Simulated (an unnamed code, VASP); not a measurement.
## Si4N3Cl in VASP and in the unnamed code

Contents of POSCAR:

```
Si4N3Cl
1.0
   -3.5908553800      3.6600558800      4.8334095500
    3.5626813900     -3.5270496900      4.7171593300
    3.4407835800      3.3769778900     -4.7374796900
N Si Cl
6 8 2
Direct
    0.2510590000      0.2530970000      0.0037600000
    0.7493070000      0.7511480000      0.9952600000
    0.6694030000      0.8359760000      0.5040440000
    0.8384370000      0.3425820000      0.1780060000
    0.3436910000      0.1624340000      0.5063670000
    0.1530210000      0.6539340000      0.8201710000
    0.3500090000      0.5639830000      0.5071960000
    0.5546150000      0.0516920000      0.2092790000
    0.0645030000      0.8463940000      0.5082480000
    0.8430720000      0.3374430000      0.7927650000
    0.1700060000      0.6647960000      0.2243650000
    0.9497900000      0.1674760000      0.5098800000
    0.4513390000      0.9435460000      0.7904200000
    0.6593750000      0.4513420000      0.4927410000
    0.9973370000      0.9969430000      0.0017370000
    0.4972230000      0.5016970000      0.0052710000
```

Contents of INCAR.step1:

```
ALGO = Normal ; EDIFF = 1E-4
ENCUT = 520 ; GGA = PE
ISMEAR = 0 ; LASPH = True
LCHARG = False ; LREAL = Auto
LWAVE = True ; NBANDS = 52
NELM = 100 ; PREC = Accurate
SIGMA = 0.0394
```

INCAR.step2

```
ALGO = Normal ; EDIFF = 1E-7
ENCUT = 520 ; ISIF = 2
ISMEAR = 0 ; ISTART = 1
LASPH = True ; LCHARG = False
LMIXTAU = True ; LREAL = Auto
LWAVE = False ; METAGGA = R2SCAN
NBANDS = 52 ; NELM = 100
PREC = Accurate ; SIGMA = 0.0394
```

KPOINTS

```
k-points
0
Gamma
  3 3 4
```

Input for the unnamed code:

```yaml
crystal:
  lattice:
    - [-3.59085538, 3.66005588, 4.83340955]
    - [3.56268139, -3.52704969, 4.71715933]
    - [3.44078358, 3.37697789, -4.73747969]
  atoms:
    - { symbol: "N", position: [0.251059, 0.253097, 0.00376] }
    - { symbol: "N", position: [0.749307, 0.751148, 0.99526] }
    - { symbol: "N", position: [0.669403, 0.835976, 0.504044] }
    - { symbol: "N", position: [0.838437, 0.342582, 0.178006] }
    - { symbol: "N", position: [0.343691, 0.162434, 0.506367] }
    - { symbol: "N", position: [0.153021, 0.653934, 0.820171] }
    - { symbol: Si, position: [0.350009, 0.563983, 0.507196] }
    - { symbol: Si, position: [0.554615, 0.051692, 0.209279] }
    - { symbol: Si, position: [0.064503, 0.846394, 0.508248] }
    - { symbol: Si, position: [0.843072, 0.337443, 0.792765] }
    - { symbol: Si, position: [0.170006, 0.664796, 0.224365] }
    - { symbol: Si, position: [0.94979, 0.167476, 0.50988] }
    - { symbol: Si, position: [0.451339, 0.943546, 0.79042] }
    - { symbol: Si, position: [0.659375, 0.451342, 0.492741] }
    - { symbol: Cl, position: [0.997337, 0.996943, 0.001737] }
    - { symbol: Cl, position: [0.497223, 0.501697, 0.005271] }
kpoints:
  mp_grid: { grid: [3, 3, 4], shift: [0.0, 0.0, 0.0] }
magnetization:
  spin_polarized: false
scf:
  occupations: { method: gaussian, width: 0.0394 }
  lower_state_search: "off"
  max_iter: 200
hamiltonian:
  pseudopotentials: { kind: paw }
  xc: r2scan
basis:
  ecutwfc: 500
  fft_grid_basis: typed
output:
  forces: true
  stress: true
  eigenvalues: true
  bader: true
  populations: true
  elf: true
  write_potential: true
  volumetric_format: npy
  dos:
    e_range: [-12, 8]
    de: 0.05
    projected: { site_lists: { Cl: [Cl], "N": ["N"], Si: [Si] } }
checkpoint:
  read: saved_state
```

Alike in both runs: task single point; functional r2SCAN; k mesh 3 × 3 × 4; occupations gaussian, width 0.0394 eV; no spin polarisation.

|  | VASP | unnamed code |
| --- | --- | --- |
| version | VASP 6.6.1 | unnamed code |
| potentials or method | VASP PAW PBE potentials, release 64 (N, Si, Cl), cutoff 520 eV | PAW plane waves |
| valence electrons in the cell | 76 | 76 |

VASP gave:

- pressure (GPa): -6.7
- traceless stress, the component that is largest in VASP (GPa): -13.90
- rms of the force components (eV/Å): 1.350

Task: What did the unnamed code give for the same quantities?

Result: Pressure (GPa): -6.5; traceless stress, the component that is largest in VASP (GPa): -13.86; rms of the force components (eV/Å): 1.356.

VASP's potentials were made for PBE, not for r2SCAN. Atom by atom the forces differ by 0.009 eV/Å (rms over components). The functional is the same, so the differences come from potentials, cutoffs and numerics.

The k mesh is coarse, so the values compare programs but aren't converged.
